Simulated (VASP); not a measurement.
# FeCo2Sb2Se2 (a cell with a defect) in VASP: single point with PBE+U

Aim: the single point of FeCo2Sb2Se2 (a cell with a defect) with PBE+U.

Program: VASP 6.6.1. These are calculated values, not measurements. Logs are shortened: lines on timing, memory, paths and dates and some standing lists are left out, and cuts for length are marked.

## (1) The cell of the first run

The cell holds a defect, 7 atoms: a = 5.202 Å, b = 6.249 Å, c = 3.838 Å, α = 90.86°, β = 89.57°, γ = 88.60°.

## (2) Single point, PBE+U, collinear spin, ferrimagnetic start

Input file INCAR:

```
  PREC = Accurate
  ENCUT = 520
  EDIFF = 1E-7
  ISMEAR = -1
  SIGMA = 0.085
  LREAL = F
  LASPH = T
  NELM = 150
  ALGO = Normal
  ISIF = 2
  LWAVE = F
  LCHARG = F
  ISPIN = 2
  MAGMOM = 3 -3 0 0 0 0 -4
  LORBIT = 11
  LMAXMIX = 4
  LDAU = T
  LDAUTYPE = 2
  LDAUL = 2 -1 -1 2
  LDAUU = 2.93 0 0 4.16
  LDAUJ = 0 0 0 0
  LDAUPRINT = 1
  GGA = PE
  NELECT = 47.0
  NBANDS = 37
```

Input file KPOINTS:

```
Automatic mesh
0
Gamma
  4 3 5
  0.5 0 0.5
```

Input file POSCAR:

```
FeCo2Sb2Se2
1.0
    5.2020330000      0.0636310000      0.0197600000
    0.0764140000      6.2480960000     -0.0469170000
    0.0146310000     -0.0289260000      3.8383280000
Co Sb Se Fe
2 2 2 1
Direct
    0.2457320000      0.9610830000      0.0153780000
    0.7115620000      0.4936420000      0.5475820000
    0.0211370000      0.3711050000      0.0821850000
    0.9408710000      0.8750420000      0.4234350000
    0.3922670000      0.6031750000      0.0279130000
    0.5122210000      0.0948370000      0.5220700000
    0.6432910000      0.2746980000      0.9995160000
```

Potentials or basis: VASP PAW PBE potentials, release 64 (Co, Sb, Se, Fe).

Run with:

```console
$ cat potpaw_PBE.64/Co/POTCAR potpaw_PBE.64/Sb/POTCAR potpaw_PBE.64/Se/POTCAR potpaw_PBE.64/Fe/POTCAR > POTCAR
$ mpirun -np 1 vasp_std > vasp.out
```

OUTCAR:

```text
PREC = Accurate
   ENCUT = 520
   EDIFF = 1E-7
   ISMEAR = -1
   LREAL = F
   LASPH = T
   NELM = 150
   ISIF = 2
   ISPIN = 2
   LORBIT = 11
   GGA = PE
   NELECT = 47.0

 ion  position               nearest neighbor table
   1  0.246  0.961  0.015-   4 2.30   5 2.35   6 2.50   6 2.54   3 2.80   4 2.83   7 2.88
   2  0.712  0.494  0.548-   7 2.26   3 2.50   7 2.52   5 2.55   5 2.69   6 2.72   3 2.73   4 2.74

   3  0.021  0.371  0.082-   7 2.10   5 2.45   2 2.50   2 2.73   1 2.80   7 3.29   4 3.41   4 3.42

   4  0.941  0.875  0.423-   1 2.30   6 2.61   2 2.74   1 2.83   5 3.22   7 3.35   3 3.41   3 3.42

   5  0.392  0.603  0.028-   1 2.35   7 2.41   3 2.45   2 2.55   2 2.69   4 3.22
   6  0.512  0.095  0.522-   7 2.25   7 2.42   1 2.50   1 2.54   4 2.61   2 2.72
   7  0.643  0.275  1.000-   3 2.10   6 2.25   2 2.26   5 2.41   6 2.42   2 2.52   1 2.88   3 3.29
                             4 3.35

  LATTYP: Found a triclinic cell.
 ALAT       =     8.2280397396
 B/A-ratio  =     1.8948933230
 C/A-ratio  =     0.7829306836
 COS(alpha) =     0.0005553540
 COS(beta)  =     0.5295608201
 COS(gamma) =     0.8350311102

  Lattice vectors:

 A1 = (   5.2784470000,   6.3117270000,  -0.0271570000)
 A2 = (   5.3841230000,  12.5019710000,   7.6025820000)
 A3 = (   5.1874020000,   0.0925570000,  -3.8185680000)

Analysis of symmetry for initial positions (statically):
=====================================================================
 Subroutine PRICEL returns:
 Original cell was already a primitive cell.

 Routine SETGRP: Setting up the symmetry group for a
 triclinic supercell.

 Subroutine GETGRP returns: Found  1 space group operations
 (whereof  1 operations were pure point group operations)
 out of a pool of  2 trial point group operations.

The static configuration has the point symmetry C_1 .

Analysis of symmetry for dynamics (positions and initial velocities):
=====================================================================
 Subroutine PRICEL returns:
 Original cell was already a primitive cell.

 Routine SETGRP: Setting up the symmetry group for a
 triclinic supercell.

 Subroutine GETGRP returns: Found  1 space group operations
 (whereof  1 operations were pure point group operations)
 out of a pool of  2 trial point group operations.

The dynamic configuration has the point symmetry C_1 .

Analysis of structural, dynamic, and magnetic symmetry:
=====================================================================
 Subroutine PRICEL returns:
 Original cell was already a primitive cell.

 Routine SETGRP: Setting up the symmetry group for a
 triclinic supercell.

 Subroutine GETGRP returns: Found  1 space group operations
 (whereof  1 operations were pure point group operations)
 out of a pool of  2 trial point group operations.

The overall configuration has the point symmetry C_1 .

 Subroutine INISYM returns: Found  1 space group operations
 (whereof  1 operations are pure point group operations),
 and found     1 'primitive' translations

----------------------------------------------------------------------------------------

                                     Primitive cell

  volume of cell :     124.7288

  direct lattice vectors                    reciprocal lattice vectors
[... 97 lines left out ...]
   EDIFF  = 0.1E-06   stopping-criterion for ELM
   LREAL  =      F    real-space projection
   EDIFFG = 0.1E-05   stopping-criterion for IOM
   NSW    =      0    number of steps for IOM
   IBRION =     -1    ionic relax: 0-MD 1-quasi-New 2-CG
   NFREE  =      0    steps in history (QN), initial steepest desc. (CG)
   ISIF   =      2    stress and relaxation
   ISYM   =      2    0-nonsym 1-usesym 2-fastsym
   POTIM  = 0.5000    time-step for ionic-motion
   TEBEG  =    0.0;   TEEND  =   0.0 temperature during run
   PSTRESS=    0.0 pullay stress
   NELECT =      47.0000    total number of electrons
   NUPDOWN=      -1.0000    fix difference up-down
   EMIN   =  10.00;   EMAX   =-10.00  energy-range for DOS
   EFERMI =   0.00;   METHOD = LEGACY
   ISMEAR =    -1;   SIGMA  =   0.09  broadening in eV -4-tet -1-fermi 0-gaus
   EFERMI_NEDOS =   21; number of points for ismear=-14 and -15
   IALGO  =     38    algorithm
   IMIX   =      4    mixing-type and parameters
     AMIX     =   0.40;   BMIX     =  1.00
     AMIX_MAG =   1.60;   BMIX_MAG =  1.00
  volume/ion in A,a.u.               =      17.82       120.24
  Fermi-wavevector in a.u.,A,eV,Ry     =   1.182457  2.234519 19.023715  1.398204
  Thomas-Fermi vector in A             =   2.318710
   LORBIT       =     11    0 simple, 1 ext, 2 COOP (PROOUT), +10 PAW based schemes
 LDA+U is selected, type is set to LDAUTYPE =  2
   angular momentum for each species LDAUL =     2   -1   -1    2
   U (eV)           for each species LDAUU =   2.9  0.0  0.0  4.2
   J (eV)           for each species LDAUJ =   0.0  0.0  0.0  0.0
   GGA     = PE    functional components
   LHFCALC =     F    Hartree Fock is set to
   AEXX    =    0.0000 exact exchange contribution
   IVDW    =     0    specifies the selected vdW correction
   LEPSILON=     F    determine dielectric tensor
   LRPA    =     F    only Hartree local field effects (RPA)
 spin polarized calculation
  energy-cutoff  :      520.00
  volume of cell :      124.73
 maximum number of plane-waves:      3379
   NGX = 19   NGY = 23   NGZ = 15

atom =   1  type =  1  l = 2

 onsite density matrix

spin component  1
[... 83 lines left out ...]
  o =  0.0981  v = -0.1318  0.4529  0.2281 -0.7907  0.3165  0.0000  0.0000  0.0000  0.0000  0.0000      0.0000  0.0000  0.0000  0.0000  0.0000  0.0000  0.0000  0.0000  0.0000  0.0000
  o =  0.1593  v =  0.4055 -0.1358  0.7790  0.2366  0.3929  0.0000  0.0000  0.0000  0.0000  0.0000      0.0000  0.0000  0.0000  0.0000  0.0000  0.0000  0.0000  0.0000  0.0000  0.0000
  o =  0.1914  v =  0.8662  0.2216 -0.4262 -0.1042  0.0904  0.0000  0.0000  0.0000  0.0000  0.0000      0.0000  0.0000  0.0000  0.0000  0.0000  0.0000  0.0000  0.0000  0.0000  0.0000
  o =  0.5125  v =  0.1026 -0.8518 -0.0944 -0.4976  0.0865  0.0000  0.0000  0.0000  0.0000  0.0000      0.0000  0.0000  0.0000  0.0000  0.0000  0.0000  0.0000  0.0000  0.0000  0.0000
  o =  0.8641  v = -0.2397 -0.0426 -0.3881  0.2455  0.8543  0.0000  0.0000  0.0000  0.0000  0.0000      0.0000  0.0000  0.0000  0.0000  0.0000  0.0000  0.0000  0.0000  0.0000  0.0000
  o =  0.9292  v =  0.0000  0.0000  0.0000  0.0000  0.0000 -0.0625  0.7359  0.2164  0.6005 -0.2169      0.0000  0.0000  0.0000  0.0000  0.0000  0.0000  0.0000  0.0000  0.0000  0.0000
  o =  0.9354  v =  0.0000  0.0000  0.0000  0.0000  0.0000  0.1318 -0.0934  0.4277 -0.3249 -0.8279      0.0000  0.0000  0.0000  0.0000  0.0000  0.0000  0.0000  0.0000  0.0000  0.0000
  o =  0.9506  v =  0.0000  0.0000  0.0000  0.0000  0.0000  0.7873 -0.2922 -0.2292  0.4704 -0.1447      0.0000  0.0000  0.0000  0.0000  0.0000  0.0000  0.0000  0.0000  0.0000  0.0000
  o =  0.9534  v =  0.0000  0.0000  0.0000  0.0000  0.0000 -0.4242 -0.5980  0.4130  0.5402  0.0013      0.0000  0.0000  0.0000  0.0000  0.0000  0.0000  0.0000  0.0000  0.0000  0.0000
  o =  0.9616  v =  0.0000  0.0000  0.0000  0.0000  0.0000  0.4230  0.0821  0.7396 -0.1437  0.4966      0.0000  0.0000  0.0000  0.0000  0.0000  0.0000  0.0000  0.0000  0.0000  0.0000

 number of electron      47.0000004 magnetization      -3.7619172

 Free energy of the ion-electron system (eV)
  ---------------------------------------------------
  ext. energy  EPLUGINS =         0.00000000
  ---------------------------------------------------
  free energy    TOTEN  =       -35.59204350 eV

  energy without entropy =      -35.52350373  energy(sigma->0) =      -35.55777362

 E-fermi :   7.8943     XC(G=0): -10.9134

 val. band max:        7.8732027630   @ k =  -0.1250   0.0000   0.3000
 cond. band min:       7.9110134001   @ k =   0.3750   0.0000   0.3000
 fundamental gap:      0.0378106371
 Fermi energy:         7.8943319611

 spin component 1

 k-point     1 :       0.1250   -0.0000    0.1000
  band No.  band energies     occupation
      1      -7.1175      1.00000
      2      -6.0446      1.00000
      3      -2.2075      1.00000
      4      -1.3795      1.00000
      5       1.6335      1.00000
      6       2.3399      1.00000
[... 1817 lines left out ...]
     34      13.3525      0.00000
     35      14.5772      0.00000

 [... further k-points ...]

 [bands above 35 left out]

------------------------ aborting loop because EDIFF is reached ----------------------------------------

  FORCE on cell =-STRESS in cart. coord.  units (eV):
  Direction    XX          YY          ZZ          XY          YZ          ZX
  --------------------------------------------------------------------------------------
  -------------------------------------------------------------------------------------
  Total       12.9788672     -2.6395674     -2.1516067      5.0193874     -0.1503940     -0.2375717
  in kB      166.7172887    -33.9060035    -27.6380086     64.4754773     -1.9318536     -3.0516767
  external PRESSURE =      35.0577589 kB  Pullay stress =       0.0000000 kB

 VOLUME and BASIS-vectors are now :
 -----------------------------------------------------------------------------
  energy-cutoff  :      520.00
  volume of cell :      124.73
      direct lattice vectors                 reciprocal lattice vectors
     5.202033000  0.063631000  0.019760000     0.192264219 -0.002357021 -0.000750639
     0.076414000  6.248096000 -0.046917000    -0.001962724  0.160081876  0.001213874
     0.014631000 -0.028926000  3.838328000    -0.001013782  0.001968861  0.260548808

 POSITION                                       TOTAL-FORCE (eV/Angst)
 -----------------------------------------------------------------------------------
      1.35197      6.02013      0.01879         0.423105      1.372229     -1.436637
      3.74730      3.11376      2.09270        -0.568217      0.852551     -0.820789
      0.13952      2.31767      0.29846         6.220261      0.614662      0.372062
      4.96750      5.51497      1.60282        -0.676061     -1.372497      2.191490
      2.08709      3.79285      0.08659         1.398704      1.839526     -0.188031
      2.67948      0.61004      2.00955        -0.913666     -0.949393     -0.708775
      3.38204      1.72836      3.83629        -5.884126     -2.357078      0.590680
 -----------------------------------------------------------------------------------
    total drift:                               -0.000261     -0.000554      0.000634

  FREE ENERGIE OF THE ION-ELECTRON SYSTEM (eV)
  ---------------------------------------------------
  free  energy   TOTEN  =       -35.5920435033 eV

  energy  without entropy=      -35.5235037301  energy(sigma->0) =      -35.55777362

 total charge

# of ion       s       p       d       tot
------------------------------------------
    1        0.374   0.398   7.500   8.272
    2        0.390   0.405   7.374   8.170
    3        1.161   1.275   0.095   2.531
    4        1.190   1.123   0.057   2.370
    5        1.459   2.322   0.073   3.854
    6        1.457   2.334   0.084   3.875
    7        0.475   0.579   6.520   7.574
--------------------------------------------------
tot          6.505   8.437  21.703  36.645

 magnetization (x)

# of ion       s       p       d       tot
------------------------------------------
    1       -0.002  -0.002   1.140   1.136
    2       -0.007  -0.001  -1.745  -1.752
    3       -0.008   0.033   0.001   0.026
    4        0.002  -0.048  -0.002  -0.048
    5       -0.009  -0.022  -0.003  -0.034
    6       -0.000  -0.033  -0.002  -0.035
    7       -0.017  -0.021  -2.901  -2.939
--------------------------------------------------
tot         -0.040  -0.094  -3.511  -3.646
```

It took 5.5 min on 1 thread of Intel Xeon 6975P-C (Granite Rapids), shared host; peak memory 0.42 GiB.

What came out:

| Item | Value |
| --- | --- |
| Free energy | -35.5920 eV |
| Largest force | 6.366 eV/Å |
| Net moment | -3.76 μB per cell |
| Site moments | Co +1.14, -1.75; Sb +0.03, -0.05; Se -0.03, -0.04; Fe -2.94 μB |
| Valence electrons inside the program's atomic spheres | Co 8.27, 8.17; Sb 2.53, 2.37; Se 3.85, 3.88; Fe 7.57 |

Forces on the atoms (eV/Å):
```
Co   0.423  1.372 -1.437
Co  -0.568  0.853 -0.821
Sb   6.220  0.615  0.372
Sb  -0.676 -1.372  2.191
Se   1.399  1.840 -0.188
Se  -0.914 -0.949 -0.709
Fe  -5.884 -2.357  0.591
```

Eigenvalues of the final occupation matrices:
```tsv
site	spin	trace	eigenvalues
site 1 d	1	4.34	0.79 0.87 0.88 0.89 0.91
site 1 d	2	3.20	0.21 0.43 0.82 0.86 0.88
site 2 d	1	2.83	0.16 0.23 0.79 0.80 0.85
site 2 d	2	4.57	0.88 0.91 0.92 0.93 0.93
site 7 d	1	1.83	0.10 0.16 0.19 0.51 0.86
site 7 d	2	4.73	0.93 0.94 0.95 0.95 0.96
```

Caveat: the cell carries a net charge on a neutralising background, which shifts energy and pressure; the cell is charged against a uniform background, so pressure and absolute levels hang on convention; spin-orbit coupling is left out, which moves the levels of the heavy elements. The state reached can hang on the start; a lower one may exist.
